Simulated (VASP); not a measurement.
# WSeS in VASP: single point with PBEsol

Aim: the single point of WSeS with PBEsol.

Program: VASP 6.6.1. These are calculated values, not measurements. Logs are shortened: lines on timing, memory, paths and dates and some standing lists are left out, and cuts for length are marked.

## Step 1: The cell of the first run

The cell holds a slab with vacuum, 3 atoms: a = 3.243 Å, b = 3.243 Å, c = 25.980 Å, α = 90.00°, β = 90.00°, γ = 120.00°.

## Step 2: Single point, PBEsol

INCAR reads:

```
PREC = Accurate
ENCUT = 400
EDIFF = 1E-6
ISMEAR = 0
SIGMA = 0.04
LREAL = False
LASPH = True
NELM = 120
ALGO = Normal
ISIF = 2
LWAVE = False
LCHARG = True
LDIPOL = True
IDIPOL = 3
DIPOL = 0.5 0.5 0.354
GGA = PS
LELF = True
LVHAR = True
LVACPOTAV = True
NBANDS = 20
GGA_COMPAT = False
NELMDL = -8
```

KPOINTS reads:

```
Automatic mesh
0
Gamma
  12 12 1
```

POSCAR reads:

```
WSeS
1.0
    3.2427125446      0.0000000000      0.0000000000
   -1.6213562723      2.8082714408      0.0000000000
    0.0000000000      0.0000000000     25.9800000000
S W Se
1 1 1
Direct
    0.6666666667      0.3333333333      0.2931599543
    0.3333333333      0.6666666667      0.3519288745
    0.6666666667      0.3333333333      0.4171211226
```

Potentials or basis: VASP PAW PBE potentials, release 64 (S, W_sv, Se).

Run with:

```console
$ cat potpaw_PBE.64/S/POTCAR potpaw_PBE.64/W_sv/POTCAR potpaw_PBE.64/Se/POTCAR > POTCAR
$ mpirun -np 1 vasp_std > vasp.out
```

OUTCAR:

```text
PREC = Accurate
   ENCUT = 400
   EDIFF = 1E-6
   ISMEAR = 0
   LREAL = False
   LASPH = True
   NELM = 120
   ISIF = 2
   GGA = PS
   NELMDL = -8

 ion  position               nearest neighbor table
   1  0.667  0.333  0.293-   2 2.42   2 2.42   2 2.42
   2  0.333  0.667  0.352-   1 2.42   1 2.42   1 2.42   3 2.52   3 2.52   3 2.52
   3  0.667  0.333  0.417-   2 2.52   2 2.52   2 2.52

  LATTYP: Found a hexagonal cell.
 ALAT       =     3.2427125446
 C/A-ratio  =     8.0118109893

  Lattice vectors:

 A1 = (   3.2427125446,   0.0000000000,   0.0000000000)
 A2 = (  -1.6213562723,   2.8082714408,   0.0000000000)
 A3 = (   0.0000000000,   0.0000000000,  25.9800000000)

Analysis of symmetry for initial positions (statically):
=====================================================================
 Subroutine PRICEL returns:
 Original cell was already a primitive cell.

 Routine SETGRP: Setting up the symmetry group for a
 hexagonal supercell.

 Subroutine GETGRP returns: Found  6 space group operations
 (whereof  6 operations were pure point group operations)
 out of a pool of 24 trial point group operations.

The static configuration has the point symmetry C_3v.

Analysis of symmetry for dynamics (positions and initial velocities):
=====================================================================
 Subroutine PRICEL returns:
 Original cell was already a primitive cell.

 Routine SETGRP: Setting up the symmetry group for a
 hexagonal supercell.

 Subroutine GETGRP returns: Found  6 space group operations
 (whereof  6 operations were pure point group operations)
 out of a pool of 24 trial point group operations.

The dynamic configuration has the point symmetry C_3v.

 Subroutine INISYM returns: Found  6 space group operations
 (whereof  6 operations are pure point group operations),
 and found     1 'primitive' translations

----------------------------------------------------------------------------------------

                                     Primitive cell

  volume of cell :     236.5847

  direct lattice vectors                    reciprocal lattice vectors
     3.242712545  0.000000000  0.000000000     0.308383795  0.178045467  0.000000000
    -1.621356272  2.808271441  0.000000000     0.000000000  0.356090934  0.000000000
     0.000000000  0.000000000 25.980000000     0.000000000  0.000000000  0.038491147

  length of vectors
     3.242712545  3.242712545 25.980000000     0.356090934  0.356090934  0.038491147

  position of ions in fractional coordinates (direct lattice)
     0.666666667  0.333333333  0.293159954
     0.333333333  0.666666667  0.351928874
     0.666666667  0.333333333  0.417121123

[... 77 lines left out ...]
   ISIF   =      2    stress and relaxation
   ISYM   =      2    0-nonsym 1-usesym 2-fastsym
   POTIM  = 0.5000    time-step for ionic-motion
   TEBEG  =    0.0;   TEEND  =   0.0 temperature during run
   PSTRESS=    0.0 pullay stress
   NELECT =      26.0000    total number of electrons
   NUPDOWN=      -1.0000    fix difference up-down
   EMIN   =  10.00;   EMAX   =-10.00  energy-range for DOS
   EFERMI =   0.00;   METHOD = LEGACY
   ISMEAR =     0;   SIGMA  =   0.04  broadening in eV -4-tet -1-fermi 0-gaus
   EFERMI_NEDOS =   21; number of points for ismear=-14 and -15
   IALGO  =     38    algorithm
   IMIX   =      4    mixing-type and parameters
     AMIX     =   0.40;   BMIX     =  1.00
     AMIX_MAG =   1.60;   BMIX_MAG =  1.00
  volume/ion in A,a.u.               =      78.86       532.18
  Fermi-wavevector in a.u.,A,eV,Ry     =   0.784158  1.481844  8.366279  0.614904
  Thomas-Fermi vector in A             =   1.888234
   LORBIT       =      0    0 simple, 1 ext, 2 COOP (PROOUT), +10 PAW based schemes
   GGA     = PS    functional components
   LHFCALC =     F    Hartree Fock is set to
   AEXX    =    0.0000 exact exchange contribution
   IVDW    =     0    specifies the selected vdW correction
   LEPSILON=     F    determine dielectric tensor
   LRPA    =     F    only Hartree local field effects (RPA)
 non-spin polarized calculation
 Gauss-broadening in eV      SIGMA  =   0.04
  energy-cutoff  :      400.00
  volume of cell :      236.58
 maximum number of plane-waves:      4329
 NGX is ok and might be reduce to    24
   NGX = 11   NGY = 11   NGZ = 85

 dipolmoment           0.000000      0.000000      0.000016 electrons x Angstroem

 number of electron      26.0000005 magnetization

 dipolmoment           0.000000      0.000000     -0.033524 electrons x Angstroem

 Free energy of the ion-electron system (eV)
  ---------------------------------------------------
  ext. energy  EPLUGINS =         0.00000000
  ---------------------------------------------------
  free energy    TOTEN  =       -24.20251285 eV

  energy without entropy =      -24.20251285  energy(sigma->0) =      -24.20251285

 E-fermi :  -2.3807     XC(G=0):  -3.0379

 val. band max:       -2.6657939598   @ k =   0.3333   0.3333   0.0000
 cond. band min:      -0.9783416934   @ k =   0.3333   0.3333   0.0000
 fundamental gap:      1.6874522663
 Fermi energy:        -2.3806898975

 k-point     1 :       0.0000    0.0000    0.0000
  band No.  band energies     occupation
      1     -76.6044      2.00000
      2     -40.8495      2.00000
      3     -40.7118      2.00000
      4     -40.7118      2.00000
      5     -17.4689      2.00000
      6     -15.8970      2.00000
[... 426 lines left out ...]
     19       4.1270      0.00000
     20       6.4896      0.00000

------------------------ aborting loop because EDIFF is reached ----------------------------------------

  FORCE on cell =-STRESS in cart. coord.  units (eV):
  Direction    XX          YY          ZZ          XY          YZ          ZX
  --------------------------------------------------------------------------------------
  -------------------------------------------------------------------------------------
  Total       -1.0237674     -1.0237674     -0.1088137     -0.0000000      0.0000000      0.0000000
  in kB       -6.9330640     -6.9330640     -0.7368982     -0.0000000      0.0000000      0.0000000
  external PRESSURE =      -4.8676754 kB  Pullay stress =       0.0000000 kB

 VOLUME and BASIS-vectors are now :
 -----------------------------------------------------------------------------
  energy-cutoff  :      400.00
  volume of cell :      236.58
      direct lattice vectors                 reciprocal lattice vectors
     3.242712545  0.000000000  0.000000000     0.308383795  0.178045467  0.000000000
    -1.621356272  2.808271441  0.000000000     0.000000000  0.356090934  0.000000000
     0.000000000  0.000000000 25.980000000     0.000000000  0.000000000  0.038491147

 POSITION                                       TOTAL-FORCE (eV/Angst)
 -----------------------------------------------------------------------------------
      1.62136      0.93609      7.61630        -0.000000      0.000000      0.090833
     -0.00000      1.87218      9.14311        -0.000000      0.000000     -0.123661
      1.62136      0.93609     10.83681         0.000000     -0.000000      0.032828
 -----------------------------------------------------------------------------------
    total drift:                                0.000000      0.000000      0.000162

  FREE ENERGIE OF THE ION-ELECTRON SYSTEM (eV)
  ---------------------------------------------------
  free  energy   TOTEN  =       -24.2025128466 eV

  energy  without entropy=      -24.2025128466  energy(sigma->0) =      -24.20251285

 vacuum level on the upper side and lower side of the slab         2.487         3.153
```

OSZICAR:

```text
N       E                     dE             d eps       ncg     rms          rms(c)
DAV:   1     0.162996715713E+03    0.16300E+03   -0.11960E+04   912   0.822E+02
DAV:   2    -0.103357301106E+02   -0.17333E+03   -0.16888E+03  1036   0.210E+02
DAV:   3    -0.251470325176E+02   -0.14811E+02   -0.14729E+02  1028   0.621E+01
[... 19 lines left out ...]
DAV:  23    -0.242024982118E+02   -0.10527E-04   -0.40238E-07   836   0.200E-03    0.962E-04
DAV:  24    -0.242025084980E+02   -0.10286E-04   -0.30880E-07   728   0.139E-03    0.557E-04
DAV:  25    -0.242025108706E+02   -0.23726E-05   -0.40523E-08   684   0.533E-04    0.242E-04
DAV:  26    -0.242025124528E+02   -0.15822E-05   -0.43602E-08   660   0.463E-04    0.186E-04
DAV:  27    -0.242025128466E+02   -0.39375E-06   -0.81797E-09   592   0.224E-04
   1 F= -.24202513E+02 E0= -.24202513E+02  d E =-.270907E-25
```

It took 2.5 min on 1 thread of Intel Xeon 8481C, shared host; peak memory 0.34 GiB.

Results:

```
Free energy            : -24.2025 eV
Largest force          : 0.124 eV/Å
Band gap on the k mesh : 1.69 eV
```

Forces in eV/Å, atoms in the order of the input:
```
S    0.000  0.000  0.091
W    0.000  0.000 -0.124
Se   0.000  0.000  0.033
```

Caveat: the PAW data sets were made with another functional, which shifts forces and pressure a little; spin-orbit coupling is left out, which moves the levels of the heavy elements.
